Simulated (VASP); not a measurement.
# Ca3ZrN3 (P-6m2) in VASP: further runs

The runs below take Ca3ZrN3 through single point, relaxation of cell and atoms, with PBE.

Program: VASP 6.6.1. These are calculated values, not measurements. Logs are shortened: lines on timing, memory, paths and dates and some standing lists are left out, and cuts for length are marked.

**1. The cell of the first run**

Symmetry: P-6m2, No. 187, hexagonal system. Conventional cell: a = 4.613 Å, b = 4.613 Å, c = 8.515 Å, α = 90.00°, β = 90.00°, γ = 120.00°. Ca (site symmetry -6m2) has 2 N at 2.07 Å and 3 Zr at 2.66 Å within 2.7 Å. Within 2.9 Å of Ca (site symmetry -6m2) lie 5 N at 2.19 to 2.66 Å and 3 Ca at 2.66 Å. Within 3.5 Å of Ca (site symmetry -6m2) lie 9 N at 2.66 to 3.45 Å and 3 Ca at 2.66 Å. Zr (site symmetry -6m2) has 3 Ca at 2.66 Å and 6 N at 3.37 Å within 3.5 Å. Within 3.5 Å of N (site symmetry -6m2) lie 6 Ca at 2.66 Å and 6 N at 3.45 Å. N (site symmetry 3m) has 2 Ca at 2.07 to 2.19 Å within 2.7 Å.

The cell was generated, and may not be a known phase.

**2. Single point, PBE**

Input file INCAR:

```
SYSTEM = Ca3ZrN3
ALGO = Normal
EDIFF = 1E-7
ENCUT = 520
GGA = PE
ISIF = 2
ISMEAR = 0
LASPH = .TRUE.
LCHARG = .FALSE.
LREAL = .FALSE.
LWAVE = .FALSE.
NBANDS = 38
NELM = 80
PREC = Accurate
SIGMA = 0.15
```

Input file KPOINTS:

```
k-points
0
G
  3 3 2
  0 0 0
```

Input file POSCAR:

```
Ca3ZrN3
1.0
    4.6129674533     -0.0000000029      0.0000000000
   -2.3064837241      3.9949470028      0.0000000000
    0.0000000000      0.0000000000      8.5153356777
Ca Zr N
3 1 3
Direct
    0.0000000000      0.0000000000      0.0000000000
    0.0000000000      0.0000000000      0.5000000000
    0.3333333333      0.6666666667      0.5000000000
    0.3333333333      0.6666666667      0.0000000000
    0.6666666667      0.3333333333      0.5000000000
    0.0000000000      0.0000000000      0.2430492392
    0.0000000000      0.0000000000      0.7569507608
```

Potentials or basis: VASP PAW PBE potentials, release 64 (Ca_sv, Zr_sv, N).

Run with:

```bash
$ cat potpaw_PBE.64/Ca_sv/POTCAR potpaw_PBE.64/Zr_sv/POTCAR potpaw_PBE.64/N/POTCAR > POTCAR
$ mpirun -np 1 vasp_std > vasp.out
```

OUTCAR:

```text
SYSTEM = Ca3ZrN3
   EDIFF = 1E-7
   ENCUT = 520
   GGA = PE
   ISIF = 2
   ISMEAR = 0
   LASPH = .TRUE.
   LREAL = .FALSE.
   NELM = 80
   PREC = Accurate

 ion  position               nearest neighbor table
   1  0.000  0.000  0.000-   6 2.07   7 2.07   4 2.66   4 2.66   4 2.66
   2  0.000  0.000  0.500-   6 2.19   7 2.19   3 2.66   3 2.66   3 2.66
   3  0.333  0.667  0.500-   2 2.66   2 2.66   2 2.66
   4  0.333  0.667  0.000-   1 2.66   1 2.66   1 2.66
   5  0.667  0.333  0.500-
   6  0.000  0.000  0.243-   1 2.07   2 2.19
   7  0.000  0.000  0.757-   1 2.07   2 2.19

  LATTYP: Found a hexagonal cell.
 ALAT       =     4.6129674533
 C/A-ratio  =     1.8459561581

  Lattice vectors:

 A1 = (   4.6129674533,  -0.0000000029,   0.0000000000)
 A2 = (  -2.3064837241,   3.9949470028,   0.0000000000)
 A3 = (   0.0000000000,   0.0000000000,   8.5153356777)

Analysis of symmetry for initial positions (statically):
=====================================================================
 Subroutine PRICEL returns:
 Original cell was already a primitive cell.

 Routine SETGRP: Setting up the symmetry group for a
 hexagonal supercell.

 Subroutine GETGRP returns: Found 12 space group operations
 (whereof 12 operations were pure point group operations)
 out of a pool of 24 trial point group operations.

The static configuration has the point symmetry D_3h.

Analysis of symmetry for dynamics (positions and initial velocities):
=====================================================================
 Subroutine PRICEL returns:
 Original cell was already a primitive cell.

 Routine SETGRP: Setting up the symmetry group for a
 hexagonal supercell.

 Subroutine GETGRP returns: Found 12 space group operations
 (whereof 12 operations were pure point group operations)
 out of a pool of 24 trial point group operations.

The dynamic configuration has the point symmetry D_3h.

 Subroutine INISYM returns: Found 12 space group operations
 (whereof 12 operations are pure point group operations),
 and found     1 'primitive' translations

----------------------------------------------------------------------------------------

                                     Primitive cell

  volume of cell :     156.9254

  direct lattice vectors                    reciprocal lattice vectors
     4.612967453 -0.000000003  0.000000000     0.216780199  0.125158106  0.000000000
    -2.306483724  3.994947003  0.000000000     0.000000000  0.250316212  0.000000000
     0.000000000  0.000000000  8.515335678     0.000000000  0.000000000  0.117435183

  length of vectors
     4.612967453  4.612967453  8.515335678     0.250316212  0.250316212  0.117435183

  position of ions in fractional coordinates (direct lattice)
     0.000000000  0.000000000  0.000000000
     0.000000000  0.000000000  0.500000000
     0.333333333  0.666666667  0.500000000
     0.333333333  0.666666667  0.000000000
     0.666666667  0.333333333  0.500000000
     0.000000000  0.000000000  0.243049239
     0.000000000  0.000000000  0.756950761

  ion indices of the primitive-cell ions
   primitive index   ion index
                 1           1
                 2           2
                 3           3
                 4           4
                 5           5
                 6           6
                 7           7

----------------------------------------------------------------------------------------

 KPOINTS: k-points

Automatic generation of k-mesh.
 Grid dimensions read from file:
 generate k-points for:    3    3    2

 Generating k-lattice:

  Cartesian coordinates                     Fractional coordinates (reciprocal lattice)
     0.072260066  0.041719369  0.000000000     0.333333333  0.000000000  0.000000000
     0.000000000  0.083438737  0.000000000     0.000000000  0.333333333  0.000000000
     0.000000000  0.000000000  0.058717591     0.000000000  0.000000000  0.500000000

  Length of vectors
     0.083438737  0.083438737  0.058717591

  Shift w.r.t. Gamma in fractional coordinates (k-lattice)
     0.000000000  0.000000000  0.000000000

 Subroutine IBZKPT returns following result:
 ===========================================

 Found      6 irreducible k-points:

 Following reciprocal coordinates:
            Coordinates               Weight
  0.000000  0.000000  0.000000      1.000000
  0.333333  0.000000  0.000000      6.000000
  0.333333  0.333333  0.000000      2.000000
  0.000000  0.000000  0.500000      1.000000
  0.333333  0.000000  0.500000      6.000000
  0.333333  0.333333  0.500000      2.000000
   k-points           NKPTS =      6   k-points in BZ     NKDIM =      6   number of bands    NBANDS=     38
   number of dos      NEDOS =    301   number of ions     NIONS =      7
   total plane-waves  NPLWV =  82944
   dimension x,y,z NGX =    36 NGY =   36 NGZ =   64
   dimension x,y,z NGXF=    72 NGYF=   72 NGZF=  128
   ions per type =               3   1   3
   NGX,Y,Z   is equivalent  to a cutoff of  12.97, 12.97, 12.49 a.u.
   NGXF,Y,Z  is equivalent  to a cutoff of  25.95, 25.95, 24.99 a.u.
 SYSTEM =  Ca3ZrN3
   PREC   = accura    normal or accurate (medium, high low for compatibility)
   ISTART =      0    job   : 0-new  1-cont  2-samecut
   ICHARG =      2    charge: 1-file 2-atom 10-const
   ISPIN  =      1    spin polarized calculation?
   LNONCOLLINEAR =      F non collinear calculations
   LSORBIT =      F    spin-orbit coupling
   LASPH  =      T    aspherical Exc in radial PAW
   ENCUT  =  520.0 eV  38.22 Ry    6.18 a.u.   8.58  8.58 15.83*2*pi/ulx,y,z
   NELM   =     80;   NELMIN=  2; NELMDL= -5     # of ELM steps
   EDIFF  = 0.1E-06   stopping-criterion for ELM
   LREAL  =      F    real-space projection
   EDIFFG = 0.1E-05   stopping-criterion for IOM
   NSW    =      0    number of steps for IOM
   IBRION =     -1    ionic relax: 0-MD 1-quasi-New 2-CG
   NFREE  =      0    steps in history (QN), initial steepest desc. (CG)
   ISIF   =      2    stress and relaxation
   ISYM   =      2    0-nonsym 1-usesym 2-fastsym
   POTIM  = 0.5000    time-step for ionic-motion
   TEBEG  =    0.0;   TEEND  =   0.0 temperature during run
   PSTRESS=    0.0 pullay stress
   NELECT =      57.0000    total number of electrons
   NUPDOWN=      -1.0000    fix difference up-down
   EMIN   =  10.00;   EMAX   =-10.00  energy-range for DOS
   EFERMI =   0.00;   METHOD = LEGACY
   ISMEAR =     0;   SIGMA  =   0.15  broadening in eV -4-tet -1-fermi 0-gaus
   EFERMI_NEDOS =   21; number of points for ismear=-14 and -15
   IALGO  =     38    algorithm
   IMIX   =      4    mixing-type and parameters
     AMIX     =   0.40;   BMIX     =  1.00
     AMIX_MAG =   1.60;   BMIX_MAG =  1.00
  volume/ion in A,a.u.               =      22.42       151.28
  Fermi-wavevector in a.u.,A,eV,Ry     =   1.168070  2.207331 18.563607  1.364387
  Thomas-Fermi vector in A             =   2.304561
   LORBIT       =      0    0 simple, 1 ext, 2 COOP (PROOUT), +10 PAW based schemes
   GGA     = PE    functional components
   LHFCALC =     F    Hartree Fock is set to
   AEXX    =    0.0000 exact exchange contribution
   IVDW    =     0    specifies the selected vdW correction
   LEPSILON=     F    determine dielectric tensor
   LRPA    =     F    only Hartree local field effects (RPA)
 non-spin polarized calculation
 Gauss-broadening in eV      SIGMA  =   0.15
  energy-cutoff  :      520.00
  volume of cell :      156.93
 maximum number of plane-waves:      4249
 NGX is ok and might be reduce to    36

 number of electron      56.9999994 magnetization

 Free energy of the ion-electron system (eV)
  ---------------------------------------------------
  ext. energy  EPLUGINS =         0.00000000
  ---------------------------------------------------
  free energy    TOTEN  =       -28.39964641 eV

  energy without entropy =      -28.31465425  energy(sigma->0) =      -28.35715033

 E-fermi :   2.1680     XC(G=0):  -8.8105

 val. band max:        2.1261131396   @ k =   0.3333   0.0000   0.5000
 cond. band min:       2.1763955032   @ k =   0.3333   0.0000   0.0000
 fundamental gap:      0.0502823636
 Fermi energy:         2.1679761627

 k-point     1 :       0.0000    0.0000    0.0000
  band No.  band energies     occupation
      1     -47.8863      2.00000
      2     -39.1725      2.00000
      3     -37.1640      2.00000
      4     -36.6510      2.00000
      5     -25.9991      2.00000
      6     -25.9294      2.00000
[... 30 lines left out ...]
     37       5.5524      0.00000
     38       5.5615      0.00000

 k-point     2 :       0.3333    0.0000    0.0000
  band No.  band energies     occupation
      1     -47.8843      2.00000
      2     -39.1529      2.00000
      3     -37.1909      2.00000
      4     -36.6654      2.00000
      5     -25.9963      2.00000
      6     -25.9418      2.00000
[... 30 lines left out ...]
     37       5.5072      0.00000
     38       5.7473      0.00000

 k-point     3 :       0.3333    0.3333    0.0000
  band No.  band energies     occupation
      1     -47.8833      2.00000
      2     -39.1429      2.00000
      3     -37.2045      2.00000
      4     -36.6726      2.00000
      5     -25.9948      2.00000
      6     -25.9595      2.00000
[... 30 lines left out ...]
     37       5.6794      0.00000
     38       5.8676      0.00000

 k-point     4 :       0.0000    0.0000    0.5000
  band No.  band energies     occupation
      1     -47.8863      2.00000
      2     -39.1725      2.00000
      3     -37.1640      2.00000
      4     -36.6510      2.00000
      5     -25.9991      2.00000
      6     -25.9294      2.00000
[... 30 lines left out ...]
     37       5.6841      0.00000
     38       5.6841      0.00000

 k-point     5 :       0.3333    0.0000    0.5000
  band No.  band energies     occupation
      1     -47.8843      2.00000
      2     -39.1529      2.00000
      3     -37.1909      2.00000
      4     -36.6654      2.00000
      5     -25.9963      2.00000
      6     -25.9418      2.00000
[... 30 lines left out ...]
     37       5.4291      0.00000
     38       5.5676      0.00000

 k-point     6 :       0.3333    0.3333    0.5000
  band No.  band energies     occupation
      1     -47.8833      2.00000
      2     -39.1429      2.00000
      3     -37.2045      2.00000
      4     -36.6726      2.00000
      5     -25.9948      2.00000
      6     -25.9595      2.00000
[... 30 lines left out ...]
     37       5.6340      0.00000
     38       5.7008      0.00000

------------------------ aborting loop because EDIFF is reached ----------------------------------------

  FORCE on cell =-STRESS in cart. coord.  units (eV):
  Direction    XX          YY          ZZ          XY          YZ          ZX
  --------------------------------------------------------------------------------------
  -------------------------------------------------------------------------------------
  Total        0.0725773      0.0725773      0.4863341      0.0000000     -0.0000000      0.0000000
  in kB        0.7410001      0.7410001      4.9653755      0.0000000     -0.0000000      0.0000000
  external PRESSURE =       2.1491252 kB  Pullay stress =       0.0000000 kB

 VOLUME and BASIS-vectors are now :
 -----------------------------------------------------------------------------
  energy-cutoff  :      520.00
  volume of cell :      156.93
      direct lattice vectors                 reciprocal lattice vectors
     4.612967453 -0.000000003  0.000000000     0.216780199  0.125158106  0.000000000
    -2.306483724  3.994947003  0.000000000     0.000000000  0.250316212  0.000000000
     0.000000000  0.000000000  8.515335678     0.000000000  0.000000000  0.117435183

 POSITION                                       TOTAL-FORCE (eV/Angst)
 -----------------------------------------------------------------------------------
      0.00000      0.00000      0.00000         0.000000      0.000000      0.000000
      0.00000      0.00000      4.25767         0.000000      0.000000      0.000000
      0.00000      2.66330      4.25767        -0.000000      0.000000      0.000000
      0.00000      2.66330      0.00000         0.000000     -0.000000      0.000000
      2.30648      1.33165      4.25767        -0.000000      0.000000      0.000000
      0.00000      0.00000      2.06965         0.000000      0.000000      0.019697
      0.00000      0.00000      6.44569         0.000000      0.000000     -0.019697
 -----------------------------------------------------------------------------------
    total drift:                                0.000000     -0.000000     -0.000000

  FREE ENERGIE OF THE ION-ELECTRON SYSTEM (eV)
  ---------------------------------------------------
  free  energy   TOTEN  =       -28.3996464119 eV

  energy  without entropy=      -28.3146542453  energy(sigma->0) =      -28.35715033
```

It took 42 s on 1 thread of AMD EPYC 9R45 (Zen 5), shared host; peak memory 0.25 GiB.

Results:

```
Free energy            : -28.3996 eV
Pressure               : 0.2 GPa
Largest force          : 0.020 eV/Å
Band gap on the k mesh : zero (an odd number of electrons rules out a gap without spin polarisation)
```

Forces in eV/Å, atoms in the order of the input:
```
Ca   0.000  0.000  0.000
Ca   0.000  0.000  0.000
Ca   0.000  0.000  0.000
Zr   0.000  0.000  0.000
N    0.000  0.000  0.000
N    0.000  0.000  0.020
N    0.000  0.000 -0.020
```

Levels at points of the mesh, in eV from the Fermi level:
```csv
k point,band 24,band 25,band 26,band 27,band 28,band 29,band 30,band 31,band 32,band 33
"(0.00, 0.00, 0.00)",-1.27,-1.27,-0.46,-0.45,-0.45,0.40,0.51,0.94,0.94,1.04
"(0.00, 0.00, 0.50)",-0.97,-0.97,-0.79,-0.79,-0.77,-0.18,0.86,0.86,0.95,1.17
```

Caveat: the k points lie up to 0.52 Å⁻¹ apart, too coarse for converged energies and pressures of a metal; an odd number of electrons without spin polarisation forces a metal; a magnetic or distorted state may lie lower.

**3. Relaxation of cell and atoms, PBE**

This run uses another cell than the first one, of 18.12 Å³/atom.

Input file INCAR:

```
  PREC = Accurate
  ENCUT = 600
  EDIFF = 1E-6
  ISMEAR = 0
  SIGMA = 0.15
  LREAL = F
  LASPH = T
  NELM = 80
  ALGO = Normal
  ISIF = 3
  LWAVE = F
  LCHARG = F
  GGA = PE
  IBRION = 2
  NSW = 36
  EDIFFG = -0.08
```

Input file KPOINTS:

```
Automatic mesh
0
Gamma
  3 3 2
```

Input file POSCAR:

```
Ca3ZrN3
1.0
    4.5908463300      0.0000000000      0.0000000000
   -2.2954231600      3.9757895400      0.0000000000
    0.0000000000      0.0000000000      6.9499570700
Ca Zr N
3 1 3
Direct
    0.0000000000      0.0000000000      0.0000000000
    0.0000000000      0.0000000000      0.5000000000
    0.3333333300      0.6666666700      0.5000000000
    0.3333333300      0.6666666700      0.0000000000
    0.6666666700      0.3333333300      0.5000000000
    0.0000000000      0.0000000000      0.2787788200
    0.0000000000      0.0000000000      0.7212211800
```

Potentials or basis: VASP PAW PBE potentials, release 64 (Ca_sv, Zr_sv, N).

Run with:

```bash
$ cat potpaw_PBE.64/Ca_sv/POTCAR potpaw_PBE.64/Zr_sv/POTCAR potpaw_PBE.64/N/POTCAR > POTCAR
$ mpirun -np 1 vasp_std > vasp.out
```

OUTCAR:

```text
PREC = Accurate
   ENCUT = 600
   EDIFF = 1E-6
   ISMEAR = 0
   LREAL = F
   LASPH = T
   NELM = 80
   ISIF = 3
   GGA = PE
   IBRION = 2
   NSW = 36
   EDIFFG = -0.08

 ion  position               nearest neighbor table
   1  0.000  0.000  0.000-   6 1.94   7 1.94   4 2.65   4 2.65   4 2.65
   2  0.000  0.000  0.500-   6 1.54   7 1.54   3 2.65   3 2.65   3 2.65
   3  0.333  0.667  0.500-   2 2.65   2 2.65   2 2.65   4 3.47   4 3.47
   4  0.333  0.667  0.000-   1 2.65   1 2.65   1 2.65   3 3.47   3 3.47
   5  0.667  0.333  0.500-
   6  0.000  0.000  0.279-   2 1.54   1 1.94
   7  0.000  0.000  0.721-   2 1.54   1 1.94

  LATTYP: Found a hexagonal cell.
 ALAT       =     4.5908463300
 C/A-ratio  =     1.5138727307

  Lattice vectors:

 A1 = (   4.5908463300,   0.0000000000,   0.0000000000)
[... 170 lines left out ...]
  energy without entropy =      -21.95065090  energy(sigma->0) =      -21.97969414

 E-fermi :   4.0498     XC(G=0):  -9.7122

 val. band max:        4.0316103081   @ k =   0.3333   0.3333   0.0000
 cond. band min:       4.1763355755   @ k =   0.3333   0.3333   0.5000
 fundamental gap:      0.1447252674
 Fermi energy:         4.0497746335

 k-point     1 :       0.0000    0.0000    0.0000
  band No.  band energies     occupation
      1     -46.0191      2.00000
      2     -37.1183      2.00000
      3     -35.5208      2.00000
      4     -35.2624      2.00000
      5     -24.1397      2.00000
      6     -24.1240      2.00000
[... 456 lines left out ...]
--------------------------------------- Ionic step        7  -------------------------------------------

 number of electron      56.9999995 magnetization

 Free energy of the ion-electron system (eV)
  ---------------------------------------------------
  ext. energy  EPLUGINS =         0.00000000
  ---------------------------------------------------
  free energy    TOTEN  =       -28.37070108 eV

  energy without entropy =      -28.28524467  energy(sigma->0) =      -28.32797288

 E-fermi :   2.1342     XC(G=0):  -8.7859

 val. band max:        2.0915130579   @ k =   0.3333   0.0000   0.5000
 cond. band min:       2.1404422289   @ k =   0.3333   0.0000   0.0000
 fundamental gap:      0.0489291710
 Fermi energy:         2.1342040199

 k-point     1 :       0.0000    0.0000    0.0000
  band No.  band energies     occupation
      1     -47.9175      2.00000
      2     -39.2262      2.00000
      3     -37.2041      2.00000
      4     -36.6839      2.00000
      5     -26.0330      2.00000
      6     -25.9561      2.00000
[... 245 lines left out ...]
  FREE ENERGIE OF THE ION-ELECTRON SYSTEM (eV)
  ---------------------------------------------------
  free  energy   TOTEN  =       -28.3707010816 eV

  energy  without entropy=      -28.2852446688  energy(sigma->0) =      -28.32797288

 reached required accuracy - stopping structural energy minimisation
```

Run time: 3.3 min. Hardware: 1 thread of AMD EPYC 9R45 (Zen 5), shared host; peak memory 0.27 GiB.

Results:

* Free energy: -28.3707 eV
* Relaxed volume: 22.56 Å³/atom
* Relaxed cell: a = 4.626 Å, b = 4.626 Å, c = 8.521 Å, α = 90.00°, β = 90.00°, γ = 120.00°
* Space group after relaxing (to 0.1 Å): P-6m2 (No. 187)
* Energy gained by relaxing: 908.9 meV/atom
* Ionic steps: 7
* Pressure after relaxing: -0.2 GPa
* Largest force after relaxing: 0.004 eV/Å
* Band gap on the k mesh: zero (an odd number of electrons rules out a gap without spin polarisation)

Forces on the atoms (eV/Å):
```
Ca   0.000  0.000  0.000
Ca   0.000  0.000  0.000
Ca   0.000  0.000  0.000
Zr   0.000  0.000  0.000
N    0.000  0.000  0.000
N    0.000  0.000 -0.004
N    0.000  0.000  0.004
```

The path:
```tsv
step	energy change (eV)	largest force (eV/Å)	pressure (GPa)	volume (Å³)
1	0.0000	8.1906	23.82	126.85
2	-5.3950	1.5296	-4.27	178.55
3	-6.2863	1.1702	0.08	159.27
4	-6.2891	1.1067	0.32	158.60
5	-6.3524	0.0863	-0.79	159.83
6	-6.3567	0.1349	-0.59	159.58
7	-6.3620	0.0036	-0.16	157.90
```

Final structure:
```yaml
crystal:
  lattice:
    - [4.62586, 0.00000, 0.00000]
    - [-2.31293, 4.00611, 0.00000]
    - [0.00000, 0.00000, 8.52073]
  atoms:
    - { symbol: Ca, position: [0.00000, 0.00000, 0.00000] }
    - { symbol: Ca, position: [0.00000, 0.00000, 0.50000] }
    - { symbol: Ca, position: [0.33333, 0.66667, 0.50000] }
    - { symbol: Zr, position: [0.33333, 0.66667, 0.00000] }
    - { symbol: N, position: [0.66667, 0.33333, 0.50000] }
    - { symbol: N, position: [0.00000, 0.00000, 0.24330] }
    - { symbol: N, position: [0.00000, 0.00000, 0.75670] }
```

Caveat: the k points lie up to 0.52 Å⁻¹ apart in the final cell, too coarse for converged energies and pressures of a metal; the volume moved by over 15 % at a fixed basis, so the end points are rough; an odd number of electrons without spin polarisation forces a metal; a magnetic or distorted state may lie lower.

The gap in the log of VASP goes by the Fermi energy; the results here count the filled bands.